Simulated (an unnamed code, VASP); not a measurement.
## Two plane-wave programs on AlN

```
Al N
1.0
     3.22115    0.00000    0.00000
    -1.61058    2.78960    0.00000
     0.00000    0.00000    4.03221
Al N
2 2
Direct
  0.33333 0.66667 0.77188
  0.66667 0.33333 0.27188
  0.33333 0.66667 0.20786
  0.66667 0.33333 0.70786
```

Change from the starting cell: mode 4 frozen in at -0.173 Å, equal normal strain along x, y and z -0.0167.

Alike in both runs: task single point; functional LDA; k mesh 9 × 9 × 6; occupations gaussian, width 0.05 eV; no spin polarisation.

|  | VASP | unnamed code |
| --- | --- | --- |
| version | VASP 6.6.1 | unnamed code |
| potentials or method | VASP PAW LDA potentials, release 64 (Al, N), cutoff 520 eV | scalar-relativistic, plane waves, PAW |
| valence electrons in the cell | 16 | 16 |

```tsv
	VASP	unnamed code	unnamed code less VASP
gap on the k mesh at the Fermi level (eV)	4.27	4.27	-0.005
least direct gap on the mesh (eV)	4.27	4.27	-0.005
pressure (GPa)	22.6	21.6	-1.01
traceless stress, the component that is largest in VASP (GPa)	28.37	27.94	-0.432
rms of the force components (eV/Å)	1.351	1.312	-0.0383
```

LDA's correlation is that of Perdew and Zunger in VASP and of Perdew and Wang (1992) in the unnamed code. Atom by atom the forces differ by 0.038 eV/Å (rms over components).

How long it took:

- unnamed code: 0.97 s of wall time on 1 thread of an AMD EPYC 9R45 (Zen 5), started by `dft run input.yaml --threads 1 --pin off --max-ram 2048MiB --backend cpu --events-out ev --progress --plain --runs-dir out`.

Each run was timed once on a host shared with other jobs, which can slow it. A time includes anything else that the run computed. The unnamed code was a development build. These times show the scale of the cost.
